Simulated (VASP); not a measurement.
A run of VASP 6.6.1 is set up as follows.

Contents of INCAR:

```
ALGO = Normal ; DIPOL = 0.5 0.5 0.500
EDIFF = 1E-6 ; ENCUT = 400
GGA = PE ; GGA_COMPAT = F
IDIPOL = 3 ; ISIF = 2
ISMEAR = 0 ; IVDW = 12
LASPH = T ; LCHARG = F
LDIPOL = T ; LREAL = F
LWAVE = F ; NBANDS = 19
NELM = 120 ; NELMDL = -8
PREC = Accurate ; SIGMA = 0.02
```

The input KPOINTS:

```
k-points
0
Gamma
  9 9 1
```

POSCAR

```
ZrS2
1.0
    3.4300000000      0.0000000000      0.0000000000
   -1.7150000000      2.9704671350      0.0000000000
    0.0000000000      0.0000000000     31.8416303012
S Zr
2 1
Direct
    0.6666666667      0.3333333333      0.4565819970
    0.3333333333      0.6666666667      0.5434180030
    0.0000000000      0.0000000000      0.5000000000
```

Potentials or basis: VASP PAW PBE potentials, release 64 (S, Zr_sv).

Run with:

```console
$ cat potpaw_PBE.64/S/POTCAR potpaw_PBE.64/Zr_sv/POTCAR > POTCAR
$ mpirun -np 1 vasp_std > vasp.out
```

Predict the band gap on the k mesh.

0.87 eV (least direct gap 1.59 eV).

What does it give for the largest force?

2.640 eV/Å.

Forces on the atoms (eV/Å):
```
S    0.000  0.000 -2.640
S    0.000  0.000  2.640
Zr   0.000  0.000  0.000
```

The PBE+D3(BJ) single point behind this (3 atoms in its input) took 4.2 min on one MPI rank of Intel Xeon 8481C. The host was shared, so the time is rough.
